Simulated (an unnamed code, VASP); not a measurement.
# Two plane-wave programs on TaN

The input POSCAR:

```
TaN
1.0
    0.0000000000      2.1790013100      2.1790013100
    2.1790013100      0.0000000000      2.1790013100
    2.1790013100      2.1790013100      0.0000000000
Ta N
1 1
Direct
    0.5000000000      0.5000000000      0.5000000000
    0.0000000000      0.0000000000      0.0000000000
```

The input INCAR.step1:

```
SYSTEM = TaN
ALGO = Normal ; EDIFF = 1E-5
ENCUT = 1460 ; GGA = PE
GGA_COMPAT = .FALSE. ; ISMEAR = 0
ISPIN = 2 ; LASPH = .TRUE.
LCHARG = .FALSE. ; LDAU = .TRUE.
LDAUJ = 0 0 ; LDAUL = 2 -1
LDAUTYPE = 2 ; LDAUU = 1 0
LMAXMIX = 4 ; LREAL = .FALSE.
LWAVE = .TRUE. ; MAGMOM = 0 0
NBANDS = 20 ; NELM = 200
PREC = Accurate ; SIGMA = 0.05
```

Contents of INCAR.step2:

```
SYSTEM = TaN
ALGO = Normal ; EDIFF = 1E-6
ENCUT = 1460 ; GGA_COMPAT = .FALSE.
ISIF = 2 ; ISMEAR = 0
ISPIN = 2 ; ISTART = 1
LASPH = .TRUE. ; LCHARG = .FALSE.
LDAU = .TRUE. ; LDAUJ = 0 0
LDAUL = 2 -1 ; LDAUPRINT = 1
LDAUTYPE = 2 ; LDAUU = 1 0
LMAXMIX = 4 ; LMIXTAU = .TRUE.
LORBIT = 11 ; LREAL = .FALSE.
LWAVE = .FALSE. ; MAGMOM = 0 0
METAGGA = R2SCAN ; NBANDS = 20
NELM = 200 ; PREC = Accurate
SIGMA = 0.05
```

File KPOINTS:

```
k-points
0
G
  7 7 7
  0 0 0
```

Input for the unnamed code:

```yaml
crystal:
  lattice:
    - [0.0, 2.17900131, 2.17900131]
    - [2.17900131, 0.0, 2.17900131]
    - [2.17900131, 2.17900131, 0.0]
  atoms:
    - { symbol: Ta, position: [0.5, 0.5, 0.5], spin: 0.3 }
    - { symbol: "N", position: [0.0, 0.0, 0.0] }
basis:
  ecutwfc: 500
  ecutrho_ratio: 4
kpoints:
  mp_grid: { grid: [7, 7, 7] }
hamiltonian:
  xc: r2scan
  hubbard:
    sites:
      - { site: 0, l: d, u_eff: 1.0, starting_ns: [{ spin: up, occupation_matrix: s0up }, { spin: down, occupation_matrix: s0down }] }
    occupation_matrices:
      s0up:
        matrix:
          - [0.02, 0.0, 0.0, 0.0, 0.0]
          - [0.0, 0.495, 0.0, -0.475, 0.0]
          - [0.0, 0.0, 0.02, 0.0, 0.0]
          - [0.0, -0.475, 0.0, 0.495, 0.0]
          - [0.0, 0.0, 0.0, 0.0, 0.02]
      s0down:
        matrix:
          - [0.02, 0.0, 0.0, 0.0, 0.0]
          - [0.0, 0.02, 0.0, 0.0, 0.0]
          - [0.0, 0.0, 0.97, 0.0, 0.0]
          - [0.0, 0.0, 0.0, 0.02, 0.0]
          - [0.0, 0.0, 0.0, 0.0, 0.02]
    ns_hold: until_converged
scf:
  occupations: { method: gaussian, width: 0.05 }
  lower_state_search: "off"
  max_iter: 150
output:
  forces: true
  stress: true
  eigenvalues: true
  populations: true
  hubbard: { sites: [{ site: 0, l: d }] }
magnetization:
  spin_polarized: true
```

Alike in both runs: task single point; functional r2SCAN; k mesh 7 × 7 × 7; occupations gaussian, width 0.05 eV; collinear spin; Hubbard terms Ta d U = 1.0 eV.

|  | VASP | unnamed code |
| --- | --- | --- |
| version | VASP 6.6.1 | unnamed code |
| potentials or method | VASP PAW PBE potentials, release 64 (Ta_sv_GW, N_h) | scalar-relativistic, plane waves, PAW |
| plane-wave cutoff (eV) | 1460 | 500 |
| valence electrons in the cell | 18 | 18 |

The unnamed code gave:

* gap on the k mesh at the Fermi level (eV): none
* pressure (GPa): 10.4

Q: Estimate VASP's values.

A: gap on the k mesh at the Fermi level (eV): none; pressure (GPa): 12.5.

VASP's potentials were made for PBE, not for r2SCAN. The programs project onto different local orbitals, so the same U acts differently, and such runs can settle in different states. A gap of «none» marks a metal or a gap that the smearing closes. The unnamed code's warnings: filled band counts differ across k points, seeded moment not kept, specified occupation not kept, stability check not made, symmetry narrowed by occupation matrices.

Spin-orbit coupling is off throughout.

Time and hardware:

|  | unnamed code | VASP |
| --- | --- | --- |
| wall time | 24 s | not given |
| run on | 2 threads | 1 core |
| processor | Intel Xeon Platinum 8259CL (Skylake/Cascade Lake) | AMD EPYC 7571 |
| launch command | `dft run input.yaml --threads 2 --pin off --max-ram 3072MiB --backend cpu --events-out ev --progress --plain --runs-dir out` | `mpirun -np 1 vasp_std > vasp.out` |

Each run was timed once on a host shared with other jobs, which can slow it. A run may also have computed things that aren't shown. The unnamed code was a development build. These times show the scale of the cost.
